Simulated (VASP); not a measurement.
# C (P6_3/mmc) in VASP: single point with HSE06

Aim: the single point of C with HSE06.

Everything below comes from runs of VASP 6.6.1. Logs are shortened: lines on timing, memory, paths and dates and some standing lists are left out, and cuts for length are marked.

**1. The cell of the first run**

Symmetry: P6_3/mmc, No. 194, hexagonal system. Conventional cell: a = 2.503 Å, b = 2.503 Å, c = 4.169 Å, α = 90.00°, β = 90.00°, γ = 120.00°. C (site symmetry 3m) has 4 C at 1.54 to 1.56 Å within 2.0 Å.

**2. Single point, HSE06**

File POSCAR:

```
C
1.0
    2.5031953718      0.0000000000      0.0000000000
   -1.2515976859      2.1678307826      0.0000000000
    0.0000000000      0.0000000000      4.1688692921
C
4
Direct
    0.3333333333      0.6666666667      0.0002313166
    0.6666666667      0.3333333333      0.5002313166
    0.3333333333      0.6666666667      0.3747686834
    0.6666666667      0.3333333333      0.8747686834
```

File INCAR.step1:

```
  PREC = Accurate
  ENCUT = 520
  EDIFF = 1E-5
  ISMEAR = 0
  SIGMA = 0.01
  LREAL = False
  LASPH = True
  NELM = 100
  ALGO = Normal
  ISIF = 2
  LWAVE = True
  LCHARG = False
  GGA = PE
  NBANDS = 16
```

File INCAR.step2:

```
  PREC = Accurate
  ENCUT = 520
  EDIFF = 1E-6
  ISMEAR = 0
  SIGMA = 0.01
  LREAL = False
  LASPH = True
  NELM = 100
  ALGO = Normal
  ISIF = 2
  LWAVE = False
  LCHARG = False
  GGA = PE
  LHFCALC = True
  HFSCREEN = 0.2079
  PRECFOCK = Normal
  ISTART = 1
  NBANDS = 16
```

File KPOINTS:

```
regular mesh
0
Gamma
  9 9 4
```

Potentials or basis: VASP PAW PBE potentials, release 64 (C).

The run is started by

```console
$ cat potpaw_PBE.64/C/POTCAR > POTCAR
$ cp INCAR.step1 INCAR
$ mpirun -np 1 vasp_std > vasp.out
$ cp INCAR.step2 INCAR
$ mpirun -np 1 vasp_std > vasp.out
```

OUTCAR:

```text
PREC = Accurate
   ENCUT = 520
   EDIFF = 1E-6
   ISMEAR = 0
   LREAL = False
   LASPH = True
   NELM = 100
   ISIF = 2
   GGA = PE
   LHFCALC = True
   HFSCREEN = 0.2079
   PRECFOCK = Normal
   ISTART = 1

 ion  position               nearest neighbor table
   1  0.333  0.667  0.000-   4 1.54   4 1.54   4 1.54   3 1.56
   2  0.667  0.333  0.500-   3 1.54   3 1.54   3 1.54   4 1.56
   3  0.333  0.667  0.375-   2 1.54   2 1.54   2 1.54   1 1.56
   4  0.667  0.333  0.875-   1 1.54   1 1.54   1 1.54   2 1.56

  LATTYP: Found a hexagonal cell.
 ALAT       =     2.5031953718
 C/A-ratio  =     1.6654190636

  Lattice vectors:

 A1 = (   2.5031953718,   0.0000000000,   0.0000000000)
 A2 = (  -1.2515976859,   2.1678307826,   0.0000000000)
 A3 = (   0.0000000000,   0.0000000000,   4.1688692921)

Analysis of symmetry for initial positions (statically):
=====================================================================
 Subroutine PRICEL returns:
 Original cell was already a primitive cell.

 Routine SETGRP: Setting up the symmetry group for a
 hexagonal supercell.

 Subroutine GETGRP returns: Found 24 space group operations
 (whereof  6 operations were pure point group operations)
 out of a pool of 24 trial point group operations.

The static configuration has the point symmetry C_3v.
 The point group associated with its full space group is D_6h.

Analysis of symmetry for dynamics (positions and initial velocities):
=====================================================================
 Subroutine PRICEL returns:
 Original cell was already a primitive cell.

 Routine SETGRP: Setting up the symmetry group for a
 hexagonal supercell.

 Subroutine GETGRP returns: Found 24 space group operations
 (whereof  6 operations were pure point group operations)
 out of a pool of 24 trial point group operations.

The dynamic configuration has the point symmetry C_3v.
 The point group associated with its full space group is D_6h.

 Subroutine INISYM returns: Found 24 space group operations
 (whereof  6 operations are pure point group operations),
 and found     1 'primitive' translations
[... 102 lines left out ...]
   NSW    =      0    number of steps for IOM
   IBRION =     -1    ionic relax: 0-MD 1-quasi-New 2-CG
   NFREE  =      0    steps in history (QN), initial steepest desc. (CG)
   ISIF   =      2    stress and relaxation
   ISYM   =      3    0-nonsym 1-usesym 2-fastsym
   POTIM  = 0.5000    time-step for ionic-motion
   TEBEG  =    0.0;   TEEND  =   0.0 temperature during run
   PSTRESS=    0.0 pullay stress
   NELECT =      16.0000    total number of electrons
   NUPDOWN=      -1.0000    fix difference up-down
   EMIN   =  10.00;   EMAX   =-10.00  energy-range for DOS
   EFERMI =   0.00;   METHOD = LEGACY
   ISMEAR =     0;   SIGMA  =   0.01  broadening in eV -4-tet -1-fermi 0-gaus
   EFERMI_NEDOS =   21; number of points for ismear=-14 and -15
   IALGO  =     38    algorithm
   IMIX   =      1    mixing-type and parameters
     AMIX     =   0.40;   BMIX     =  1.00
     AMIX_MAG =   1.60;   BMIX_MAG =  1.00
  volume/ion in A,a.u.               =       5.66        38.17
  Fermi-wavevector in a.u.,A,eV,Ry     =   1.458597  2.756349 28.946471  2.127506
  Thomas-Fermi vector in A             =   2.575263
   LORBIT       =      0    0 simple, 1 ext, 2 COOP (PROOUT), +10 PAW based schemes
   GGA     = PE    functional components
   LHFCALC =     T    Hartree Fock is set to
   PRECFOCK=normal    Normal, Fast or Accurate (Low or Medium for compatibility)
   ENCUT4O =  -1.0   cutoff for four orbital integrals eV
   NKREDX  =     1    reduce k-point grid by
   NKREDY  =     1    reduce k-point grid by
   NKREDZ  =     1    reduce k-point grid by
   AEXX    =    0.2500 exact exchange contribution
   HFSCREEN=    0.2079 screening length (either q_TF or 0.3 A-1)
   HFSCREENC=   0.2079 screening length for correlation (either q_TF or 0.3 A-1)
   ENCUTFOCK=  -1.0 apply spherical cutoff to Coloumb kernel
   IVDW    =     0    specifies the selected vdW correction
   LEPSILON=     F    determine dielectric tensor
   LRPA    =     F    only Hartree local field effects (RPA)
 non-spin polarized calculation
 Gauss-broadening in eV      SIGMA  =   0.01
  energy-cutoff  :      520.00
  volume of cell :       22.62
 maximum number of plane-waves:       624
 NGX is ok and might be reduce to    20

 number of electron      16.0000000 magnetization

 Free energy of the ion-electron system (eV)
  ---------------------------------------------------
  ext. energy  EPLUGINS =         0.00000000
  ---------------------------------------------------
  free energy    TOTEN  =       -41.99588025 eV

  energy without entropy =      -41.99588025  energy(sigma->0) =      -41.99588025

 E-fermi :   9.5056     XC(G=0): -10.8281

 val. band max:        9.4578910142   @ k =   0.0000   0.0000   0.0000
 cond. band min:      13.8230628686   @ k =   0.3333   0.3333   0.0000
 fundamental gap:      4.3651718544
 Fermi energy:         9.5055755631

 k-point     1 :       0.0000    0.0000    0.0000
  band No.  band energies     occupation
      1     -14.4458      2.00000
      2      -8.4447      2.00000
      3      -5.5166      2.00000
      4       6.1017      2.00000
      5       6.1017      2.00000
      6       8.9776      2.00000
[... 433 lines left out ...]
      3      -2.8771      2.00000
      4      -2.8771      2.00000
      5      -2.1760      2.00000
      6       0.8268      2.00000
[... 8 lines left out ...]
     15      27.1725      0.00000
     16      27.1725      0.00000

 [... further k-points ...]

------------------------ aborting loop because EDIFF is reached ----------------------------------------

  FORCE on cell =-STRESS in cart. coord.  units (eV):
  Direction    XX          YY          ZZ          XY          YZ          ZX
  --------------------------------------------------------------------------------------
  -------------------------------------------------------------------------------------
  Total       -0.6304140     -0.6304140     -0.8075188      0.0000000     -0.0000000     -0.0000000
  in kB      -44.6475899    -44.6475898    -57.1906244      0.0000000     -0.0000000     -0.0000000
  external PRESSURE =     -48.8286014 kB  Pullay stress =       0.0000000 kB

 VOLUME and BASIS-vectors are now :
 -----------------------------------------------------------------------------
  energy-cutoff  :      520.00
  volume of cell :       22.62
      direct lattice vectors                 reciprocal lattice vectors
     2.503195372  0.000000000  0.000000000     0.399489393  0.230645309  0.000000000
    -1.251597686  2.167830783  0.000000000     0.000000000  0.461290617  0.000000000
     0.000000000  0.000000000  4.168869292     0.000000000  0.000000000  0.239873196

 POSITION                                       TOTAL-FORCE (eV/Angst)
 -----------------------------------------------------------------------------------
     -0.00000      1.44522      0.00096        -0.000000      0.000000     -0.001583
      1.25160      0.72261      2.08540         0.000000     -0.000000     -0.001583
     -0.00000      1.44522      1.56236        -0.000000      0.000000      0.001583
      1.25160      0.72261      3.64680         0.000000     -0.000000      0.001583
 -----------------------------------------------------------------------------------
    total drift:                                0.000000      0.000000      0.000000

  FREE ENERGIE OF THE ION-ELECTRON SYSTEM (eV)
  ---------------------------------------------------
  free  energy   TOTEN  =       -41.9958802478 eV

  energy  without entropy=      -41.9958802478  energy(sigma->0) =      -41.99588025
```

OSZICAR.step1:

```text
N       E                     dE             d eps       ncg     rms          rms(c)
DAV:   1     0.197351979976E+02    0.19735E+02   -0.83875E+03  1152   0.975E+02
DAV:   2    -0.358347417697E+02   -0.55570E+02   -0.52070E+02  1584   0.188E+02
DAV:   3    -0.375637728925E+02   -0.17290E+01   -0.17249E+01  1512   0.286E+01
DAV:   4    -0.375700911875E+02   -0.63183E-02   -0.63178E-02  1360   0.214E+00
DAV:   5    -0.375701222509E+02   -0.31063E-04   -0.31063E-04  1480   0.133E-01    0.788E+00
DAV:   6    -0.365956527494E+02    0.97447E+00   -0.59335E-01  1288   0.488E+00    0.471E+00
DAV:   7    -0.362659541826E+02    0.32970E+00   -0.68934E-01  1448   0.544E+00    0.105E+00
DAV:   8    -0.362686775353E+02   -0.27234E-02   -0.13674E-02  1288   0.773E-01    0.605E-02
DAV:   9    -0.362687687896E+02   -0.91254E-04   -0.16916E-04  1520   0.979E-02    0.299E-02
DAV:  10    -0.362688085672E+02   -0.39778E-04   -0.33535E-05  1320   0.472E-02    0.816E-03
DAV:  11    -0.362688084896E+02    0.77524E-07   -0.47901E-07   728   0.575E-03
   1 F= -.36268808E+02 E0= -.36268808E+02  d E =-.222742E-72
```

Wall time 32 min (1 thread of AMD EPYC 7R13 (Zen 3), shared host); peak memory 0.21 GiB.

What came out:

```
Free energy            : -41.9959 eV
Pressure               : -4.9 GPa
Band gap on the k mesh : 4.37 eV (least direct gap 6.33 eV)
```

Caveat: the cell stands under tension; the PAW data sets were made with another functional, which shifts forces and pressure a little. A k mesh can miss the band edges.
